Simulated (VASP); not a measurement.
# Tb4WO (P4/mmm) in VASP: notebook

Runs on Tb4WO. Level: PBE. Tasks: relaxation of cell and atoms.

All numbers are computed with VASP 6.6.1; they aren't measurements. Logs are shortened: lines on timing, memory, paths and dates and some standing lists are left out, and cuts for length are marked.

**1. The cell of the first run**

It takes space group P4/mmm (No. 123, tetragonal). Conventional cell: a = 5.277 Å, b = 5.277 Å, c = 4.763 Å, α = 90.00°, β = 90.00°, γ = 90.00°. Tb (site symmetry 4/mmm) has 2 W at 2.38 Å within 3.1 Å. Within 3.8 Å of Tb (site symmetry mmm) lie 10 Tb at 2.64 to 3.73 Å and 2 W at 2.64 Å and 4 O at 3.55 Å. Tb (site symmetry 4/mmm) has 2 O at 2.38 Å and 4 Tb at 2.64 Å within 3.1 Å. W (site symmetry 4/mmm) has 6 Tb at 2.38 to 2.64 Å within 3.1 Å. Within 3.1 Å of O (site symmetry 4/mmm) lie 2 Tb at 2.38 Å.

The cell was generated, and may not be a known phase.

**2. Relaxation of cell and atoms, PBE**

INCAR

```
SYSTEM = Tb4WO
  ALGO = Normal
  EDIFF = 1E-7
  EDIFFG = -0.08
  ENCUT = 600
  GGA = PE
  GGA_COMPAT = .FALSE.
  IBRION = 2
  ISIF = 3
  ISMEAR = 0
  LASPH = .TRUE.
  LCHARG = .FALSE.
  LMAXMIX = 6
  LREAL = .FALSE.
  LWAVE = .FALSE.
  NELM = 200
  NELMIN = 4
  NSW = 36
  PREC = Accurate
  SIGMA = 0.2
```

KPOINTS

```
k-points
0
G
  3 3 4
  0 0 0
```

POSCAR

```
Tb4WO
1.0
    5.2774478000      0.0000000000      0.0000000000
    0.0000000000      5.2774478000      0.0000000000
    0.0000000000      0.0000000000      4.7630921800
Tb W O
4 1 1
Direct
    0.0000000000      0.0000000000      0.5000000000
    0.0000000000      0.5000000000      0.0000000000
    0.5000000000      0.0000000000      0.0000000000
    0.5000000000      0.5000000000      0.0000000000
    0.0000000000      0.0000000000      0.0000000000
    0.5000000000      0.5000000000      0.5000000000
```

Potentials or basis: VASP PAW PBE potentials, release 64 (Tb_3, W_sv, O), 4f in core.

Launch:

```sh
cat potpaw_PBE.64/Tb_3/POTCAR potpaw_PBE.64/W_sv/POTCAR potpaw_PBE.64/O/POTCAR > POTCAR
mpirun -np 1 vasp_std > vasp.out
```

OUTCAR:

```text
SYSTEM = Tb4WO
   EDIFF = 1E-7
   EDIFFG = -0.08
   ENCUT = 600
   GGA = PE
   IBRION = 2
   ISIF = 3
   ISMEAR = 0
   LASPH = .TRUE.
   LREAL = .FALSE.
   NELM = 200
   NELMIN = 4
   NSW = 36
   PREC = Accurate

 ion  position               nearest neighbor table
   1  0.000  0.000  0.500-   5 2.38   5 2.38   2 3.55   2 3.55   3 3.55   3 3.55   2 3.55   2 3.55
                             3 3.55   3 3.55
   2  0.000  0.500  0.000-   4 2.64   5 2.64   5 2.64   4 2.64   1 3.55   1 3.55   1 3.55   1 3.55
                             3 3.73   3 3.73   3 3.73   3 3.73
   3  0.500  0.000  0.000-   4 2.64   5 2.64   4 2.64   5 2.64   1 3.55   1 3.55   1 3.55   1 3.55
                             2 3.73   2 3.73   2 3.73   2 3.73
   4  0.500  0.500  0.000-   6 2.38   6 2.38   2 2.64   3 2.64   3 2.64   2 2.64
   5  0.000  0.000  0.000-   1 2.38   1 2.38   3 2.64   2 2.64   2 2.64   3 2.64
   6  0.500  0.500  0.500-   4 2.38   4 2.38

  LATTYP: Found a simple tetragonal cell.
 ALAT       =     5.2774478000
 C/A-ratio  =     0.9025370521

  Lattice vectors:

 A1 = (   5.2774478000,   0.0000000000,   0.0000000000)
 A2 = (   0.0000000000,   5.2774478000,   0.0000000000)
 A3 = (   0.0000000000,   0.0000000000,   4.7630921800)

Analysis of symmetry for initial positions (statically):
=====================================================================
 Subroutine PRICEL returns:
 Original cell was already a primitive cell.

 Routine SETGRP: Setting up the symmetry group for a
 simple tetragonal supercell.

 Subroutine GETGRP returns: Found 16 space group operations
 (whereof 16 operations were pure point group operations)
 out of a pool of 16 trial point group operations.

The static configuration has the point symmetry D_4h.

Analysis of symmetry for dynamics (positions and initial velocities):
=====================================================================
 Subroutine PRICEL returns:
 Original cell was already a primitive cell.

 Routine SETGRP: Setting up the symmetry group for a
 simple tetragonal supercell.

 Subroutine GETGRP returns: Found 16 space group operations
 (whereof 16 operations were pure point group operations)
 out of a pool of 16 trial point group operations.

The dynamic configuration has the point symmetry D_4h.

 Subroutine INISYM returns: Found 16 space group operations
 (whereof 16 operations are pure point group operations),
 and found     1 'primitive' translations

----------------------------------------------------------------------------------------

                                     Primitive cell

  volume of cell :     132.6590

  direct lattice vectors                    reciprocal lattice vectors
[... 67 lines left out ...]
   NGX,Y,Z   is equivalent  to a cutoff of  13.23, 13.23, 13.96 a.u.
   NGXF,Y,Z  is equivalent  to a cutoff of  26.46, 26.46, 27.92 a.u.
 SYSTEM =  Tb4WO
   PREC   = accura    normal or accurate (medium, high low for compatibility)
   ISTART =      0    job   : 0-new  1-cont  2-samecut
   ICHARG =      2    charge: 1-file 2-atom 10-const
   ISPIN  =      1    spin polarized calculation?
   LNONCOLLINEAR =      F non collinear calculations
   LSORBIT =      F    spin-orbit coupling
   LASPH  =      T    aspherical Exc in radial PAW
   ENCUT  =  600.0 eV  44.10 Ry    6.64 a.u.  10.54 10.54  9.51*2*pi/ulx,y,z
   NELM   =    200;   NELMIN=  4; NELMDL= -5     # of ELM steps
   EDIFF  = 0.1E-06   stopping-criterion for ELM
   LREAL  =      F    real-space projection
   EDIFFG = -.8E-01   stopping-criterion for IOM
   NSW    =     36    number of steps for IOM
   IBRION =      2    ionic relax: 0-MD 1-quasi-New 2-CG
   NFREE  =      1    steps in history (QN), initial steepest desc. (CG)
   ISIF   =      3    stress and relaxation
   ISYM   =      2    0-nonsym 1-usesym 2-fastsym
   POTIM  = 0.5000    time-step for ionic-motion
   TEBEG  =    0.0;   TEEND  =   0.0 temperature during run
   PSTRESS=    0.0 pullay stress
   NELECT =      56.0000    total number of electrons
   NUPDOWN=      -1.0000    fix difference up-down
   EMIN   =  10.00;   EMAX   =-10.00  energy-range for DOS
   EFERMI =   0.00;   METHOD = LEGACY
   ISMEAR =     0;   SIGMA  =   0.20  broadening in eV -4-tet -1-fermi 0-gaus
   EFERMI_NEDOS =   21; number of points for ismear=-14 and -15
   IALGO  =     38    algorithm
   IMIX   =      4    mixing-type and parameters
     AMIX     =   0.40;   BMIX     =  1.00
     AMIX_MAG =   1.60;   BMIX_MAG =  1.00
  volume/ion in A,a.u.               =      22.11       149.20
  Fermi-wavevector in a.u.,A,eV,Ry     =   1.228076  2.320727 20.519905  1.508170
  Thomas-Fermi vector in A             =   2.363015
   LORBIT       =      0    0 simple, 1 ext, 2 COOP (PROOUT), +10 PAW based schemes
   GGA     = PE    functional components
   LHFCALC =     F    Hartree Fock is set to
   AEXX    =    0.0000 exact exchange contribution
   IVDW    =     0    specifies the selected vdW correction
   LEPSILON=     F    determine dielectric tensor
   LRPA    =     F    only Hartree local field effects (RPA)
 conjugate gradient relaxation of ions
 non-spin polarized calculation
 Gauss-broadening in eV      SIGMA  =   0.20
  energy-cutoff  :      600.00
  volume of cell :      132.66
 maximum number of plane-waves:      4471
 NGX is ok and might be reduce to    42
   NGX = 21   NGY = 21   NGZ = 19

--------------------------------------- Ionic step        1  -------------------------------------------

 number of electron      55.9999993 magnetization

 Free energy of the ion-electron system (eV)
  ---------------------------------------------------
  ext. energy  EPLUGINS =         0.00000000
  ---------------------------------------------------
  free energy    TOTEN  =       -29.69012697 eV

  energy without entropy =      -29.59672765  energy(sigma->0) =      -29.64342731

 E-fermi :   4.5640     XC(G=0): -10.6272

 val. band max:        4.5293272019   @ k =   0.0000   0.0000   0.0000
 cond. band min:       4.5965515280   @ k =   0.3333   0.0000   0.2500
 fundamental gap:      0.0672243261
 Fermi energy:         4.5640378305

 k-point     1 :       0.0000    0.0000    0.0000
  band No.  band energies     occupation
      1     -68.0819      2.00000
      2     -32.9547      2.00000
      3     -32.6178      2.00000
      4     -32.6178      2.00000
      5     -20.0134      2.00000
      6     -20.0134      2.00000
[... 512 lines left out ...]
--------------------------------------- Ionic step        6  -------------------------------------------

 number of electron      56.0000003 magnetization

 Free energy of the ion-electron system (eV)
  ---------------------------------------------------
  ext. energy  EPLUGINS =         0.00000000
  ---------------------------------------------------
  free energy    TOTEN  =       -33.04418552 eV

  energy without entropy =      -32.88376616  energy(sigma->0) =      -32.96397584

 E-fermi :   2.6572     XC(G=0):  -9.2637

 val. band max:        2.6569494566   @ k =   0.3333   0.3333   0.0000
 cond. band min:       2.7058376933   @ k =   0.3333   0.3333   0.5000
 fundamental gap:      0.0488882367
 Fermi energy:         2.6571560535

 k-point     1 :       0.0000    0.0000    0.0000
  band No.  band energies     occupation
      1     -70.2149      2.00000
      2     -34.7639      2.00000
      3     -34.5377      2.00000
      4     -34.5377      2.00000
      5     -21.0763      2.00000
      6     -21.0763      2.00000
[... 346 lines left out ...]
  FREE ENERGIE OF THE ION-ELECTRON SYSTEM (eV)
  ---------------------------------------------------
  free  energy   TOTEN  =       -33.0441855179 eV

  energy  without entropy=      -32.8837661646  energy(sigma->0) =      -32.96397584

 reached required accuracy - stopping structural energy minimisation
```

OSZICAR:

```text
N       E                     dE             d eps       ncg     rms          rms(c)
DAV:   1     0.444658590769E+03    0.44466E+03   -0.29786E+04   594   0.182E+03
DAV:   2     0.185149165229E+02   -0.42614E+03   -0.42133E+03   594   0.521E+02
DAV:   3    -0.305551773484E+02   -0.49070E+02   -0.48201E+02   820   0.107E+02
[... 85 lines left out ...]
DAV:   6    -0.330441949045E+02    0.38866E-03   -0.26076E-03   776   0.175E-01    0.927E-02
DAV:   7    -0.330441877886E+02    0.71159E-05   -0.16476E-04   682   0.625E-02    0.296E-02
DAV:   8    -0.330441859288E+02    0.18599E-05   -0.36380E-05   753   0.237E-02    0.975E-03
DAV:   9    -0.330441854482E+02    0.48056E-06   -0.52981E-06   733   0.102E-02    0.249E-03
DAV:  10    -0.330441855179E+02   -0.69668E-07   -0.37787E-07   545   0.287E-03
   6 F= -.33044186E+02 E0= -.32963976E+02  d E =-.199869E+00
```

CONTCAR:

```text
Tb4WO
   1.00000000000000
     6.0806077185030230    0.0000000000000000    0.0000000000000000
    -0.0000000000000000    6.0806077185030238    0.0000000000000000
    -0.0000000000000000    0.0000000000000000    4.9060578227500296
  Tb              W               O
     4     1     1
Direct
     0.0000000000000000    0.0000000000000000    0.5000000000000000
     0.0000000000000000    0.5000000000000000    0.0000000000000000
     0.5000000000000000    0.0000000000000000    0.0000000000000000
     0.5000000000000000    0.5000000000000000    0.0000000000000000
     0.0000000000000000    0.0000000000000000    0.0000000000000000
     0.5000000000000000    0.5000000000000000    0.5000000000000000

  0.00000000E+00  0.00000000E+00  0.00000000E+00
  0.00000000E+00  0.00000000E+00  0.00000000E+00
  0.00000000E+00  0.00000000E+00  0.00000000E+00
  0.00000000E+00  0.00000000E+00  0.00000000E+00
  0.00000000E+00  0.00000000E+00  0.00000000E+00
  0.00000000E+00  0.00000000E+00  0.00000000E+00
```

Run time: 2.7 min. Hardware: 1 thread of Intel Xeon 6975P-C (Granite Rapids), shared host; peak memory 0.29 GiB.

What came out:

- Free energy: -33.0442 eV
- Relaxed volume: 30.23 Å³/atom
- Relaxed cell: a = 6.081 Å, b = 6.081 Å, c = 4.906 Å, α = 90.00°, β = 90.00°, γ = 90.00°
- Space group after relaxing (to 0.1 Å): P4/mmm (No. 123)
- Energy gained by relaxing: 559.0 meV/atom
- Ionic steps: 6
- Pressure after relaxing: 0.3 GPa
- Band gap on the k mesh: zero (bands 28 and 29 overlap by 0.51 eV)

Step by step:
| step | energy change (eV) | largest force (eV/Å) | pressure (GPa) | volume (Å³) |
| --- | --- | --- | --- | --- |
| 1 | 0.0000 | 0.0000 | 25.79 | 132.66 |
| 2 | -2.5322 | 0.0000 | -6.24 | 213.00 |
| 3 | -3.1531 | 0.0000 | -0.49 | 180.28 |
| 4 | -3.1542 | 0.0000 | -0.95 | 182.11 |
| 5 | -3.3470 | 0.0000 | 0.66 | 181.23 |
| 6 | -3.3541 | 0.0000 | 0.32 | 181.40 |

Final structure:
```
Tb W O
1.0
     6.08061    0.00000    0.00000
     0.00000    6.08061    0.00000
     0.00000    0.00000    4.90606
Tb W O
4 1 1
Direct
  0.00000 0.00000 0.50000
  0.00000 0.50000 0.00000
  0.50000 0.00000 0.00000
  0.50000 0.50000 0.00000
  0.00000 0.00000 0.00000
  0.50000 0.50000 0.50000
```

Caveat: the k points lie up to 0.34 Å⁻¹ apart in the final cell, too coarse for converged energies and pressures of a metal; the volume moved by over 15 % at a fixed basis, so the end points are rough; spin-orbit coupling is left out, which moves the levels of the heavy elements; the 4f electrons are frozen in the core, so they carry no moment and show no levels; the run has no spin polarisation.

**3. Relaxation of cell and atoms, PBE**

This run uses another cell than the first one, of 23.26 Å³/atom.

INCAR

```
  PREC = Accurate
  ENCUT = 600
  EDIFF = 1E-7
  ISMEAR = 0
  SIGMA = 0.2
  LREAL = F
  LASPH = T
  NELM = 200
  ALGO = Normal
  ISIF = 3
  LWAVE = F
  LCHARG = F
  GGA = PE
  IBRION = 2
  NSW = 36
  EDIFFG = -0.08
  GGA_COMPAT = F
  NELMIN = 4
  LMAXMIX = 6
```

KPOINTS

```
Automatic mesh
0
Gamma
  3 3 4
```

POSCAR

```
Tb4WO
1.0
    5.3654723700      0.0000000000      0.0000000000
    0.0000000000      5.3654723700      0.0000000000
    0.0000000000      0.0000000000      4.8470142700
Tb W O
4 1 1
Direct
    0.3017787200      0.0000000000      0.5000000000
    0.6982212800      0.0000000000      0.5000000000
    0.0000000000      0.3017787200      0.5000000000
    0.0000000000      0.6982212800      0.5000000000
    0.5000000000      0.5000000000      0.5000000000
    0.5000000000      0.5000000000      0.0000000000
```

Potentials or basis: VASP PAW PBE potentials, release 64 (Tb_3, W_sv, O), 4f in core.

Launch:

```sh
cat potpaw_PBE.64/Tb_3/POTCAR potpaw_PBE.64/W_sv/POTCAR potpaw_PBE.64/O/POTCAR > POTCAR
mpirun -np 1 vasp_std > vasp.out
```

OUTCAR:

```text
PREC = Accurate
   ENCUT = 600
   EDIFF = 1E-7
   ISMEAR = 0
   LREAL = F
   LASPH = T
   NELM = 200
   ISIF = 3
   GGA = PE
   IBRION = 2
   NSW = 36
   EDIFFG = -0.08
   NELMIN = 4

 ion  position               nearest neighbor table
   1  0.302  0.000  0.500-   2 2.13   3 2.29   4 2.29   5 2.89   5 2.89   2 3.24
   2  0.698  0.000  0.500-   1 2.13   3 2.29   4 2.29   5 2.89   5 2.89   1 3.24
   3  0.000  0.302  0.500-   4 2.13   2 2.29   1 2.29   5 2.89   5 2.89   4 3.24
   4  0.000  0.698  0.500-   3 2.13   2 2.29   1 2.29   5 2.89   5 2.89   3 3.24
   5  0.500  0.500  0.500-   6 2.42   6 2.42   3 2.89   4 2.89   1 2.89   2 2.89   1 2.89   2 2.89
                             3 2.89   4 2.89
   6  0.500  0.500  0.000-   5 2.42   5 2.42

  LATTYP: Found a simple tetragonal cell.
 ALAT       =     5.3654723700
 C/A-ratio  =     0.9033713969

  Lattice vectors:

[... 619 lines left out ...]
  energy  without entropy=      -26.7015385953  energy(sigma->0) =      -26.79752897

[... ionic steps 4 to 9 ...]

--------------------------------------- Ionic step       10  -------------------------------------------

 number of electron      56.0000011 magnetization

------------------------ aborting loop because EDIFF is reached ----------------------------------------
[... 75 lines left out ...]
--------------------------------------- Ionic step       12  -------------------------------------------

 number of electron      56.0000008 magnetization

 Free energy of the ion-electron system (eV)
  ---------------------------------------------------
  ext. energy  EPLUGINS =         0.00000000
  ---------------------------------------------------
  free energy    TOTEN  =       -31.03789635 eV

  energy without entropy =      -30.74422489  energy(sigma->0) =      -30.89106062

 E-fermi :   2.8939     XC(G=0):  -9.5060

 val. band max:        2.8921842368   @ k =   0.3333   0.3333   0.0000
 cond. band min:       2.9085357049   @ k =   0.3333   0.0000   0.0000
 fundamental gap:      0.0163514680
 Fermi energy:         2.8939180528

 k-point     1 :       0.0000    0.0000    0.0000
  band No.  band energies     occupation
      1     -71.6760      2.00000
      2     -36.3960      2.00000
      3     -35.6313      2.00000
      4     -35.6313      2.00000
      5     -21.1080      2.00000
      6     -20.3188      2.00000
[... 346 lines left out ...]
  FREE ENERGIE OF THE ION-ELECTRON SYSTEM (eV)
  ---------------------------------------------------
  free  energy   TOTEN  =       -31.0378963536 eV

  energy  without entropy=      -30.7442248864  energy(sigma->0) =      -30.89106062

 reached required accuracy - stopping structural energy minimisation
```

Wall time 9.1 min (1 thread of Intel Xeon 6975P-C (Granite Rapids), shared host); peak memory 0.34 GiB.

Results:

| Property | Result |
| --- | --- |
| Free energy | -31.0379 eV |
| Relaxed volume | 29.54 Å³/atom |
| Relaxed cell | a = 6.922 Å, b = 6.922 Å, c = 3.700 Å, α = 90.00°, β = 90.00°, γ = 90.00° |
| Space group after relaxing (to 0.1 Å) | P4/mmm (No. 123) |
| Energy gained by relaxing | 2647.5 meV/atom |
| Ionic steps | 12 |
| Pressure after relaxing | 0.2 GPa |
| Largest force after relaxing | 0.040 eV/Å |
| Band gap on the k mesh | zero (bands 28 and 29 overlap by 0.18 eV) |

Forces on the atoms (eV/Å):
```
Tb   0.040  0.000  0.000
Tb  -0.040  0.000  0.000
Tb   0.000  0.040  0.000
Tb   0.000 -0.040  0.000
W    0.000  0.000  0.000
O    0.000  0.000  0.000
```

The path:
```tsv
step	energy change (eV)	largest force (eV/Å)	pressure (GPa)	volume (Å³)
1	0.0000	4.3532	44.53	139.54
2	-10.8729	1.0275	-9.26	283.69
3	-11.7408	2.3330	-5.89	207.65
4	-11.8170	2.1253	-7.49	220.94
5	-11.8369	2.2093	-6.97	215.96
6	-15.6184	0.8548	0.55	183.91
7	-15.6493	0.9302	-0.68	185.81
8	-15.8091	0.5739	-0.76	182.57
9	-15.8728	0.0444	-0.56	178.41
10	-15.8744	0.1286	-0.61	179.02
11	-15.8682	0.0728	1.30	175.13
12	-15.8852	0.0397	0.22	177.27
```

Final structure:
```yaml
crystal:
  lattice:
    - [6.92169, 0.00000, 0.00000]
    - [0.00000, 6.92169, 0.00000]
    - [0.00000, 0.00000, 3.70003]
  atoms:
    - { symbol: Tb, position: [0.29788, 0.00000, 0.50000] }
    - { symbol: Tb, position: [0.70212, 0.00000, 0.50000] }
    - { symbol: Tb, position: [0.00000, 0.29788, 0.50000] }
    - { symbol: Tb, position: [0.00000, 0.70212, 0.50000] }
    - { symbol: W, position: [0.50000, 0.50000, 0.50000] }
    - { symbol: O, position: [0.50000, 0.50000, 0.00000] }
```

Caveat: the k points lie up to 0.42 Å⁻¹ apart in the final cell; the volume moved by over 15 % at a fixed basis, so the end points are rough; spin-orbit coupling is left out, which moves the levels of the heavy elements; the 4f electrons are frozen in the core, so they carry no moment and show no levels; the run has no spin polarisation; the relaxation stopped at a loose force limit of 0.08 eV/Å, so its end isn't a converged minimum. With open d or f shells a metallic result of PBE can be an artefact of self-interaction; +U or a hybrid may open a gap.

The gap in the log of VASP goes by the Fermi energy; the results here count the filled bands.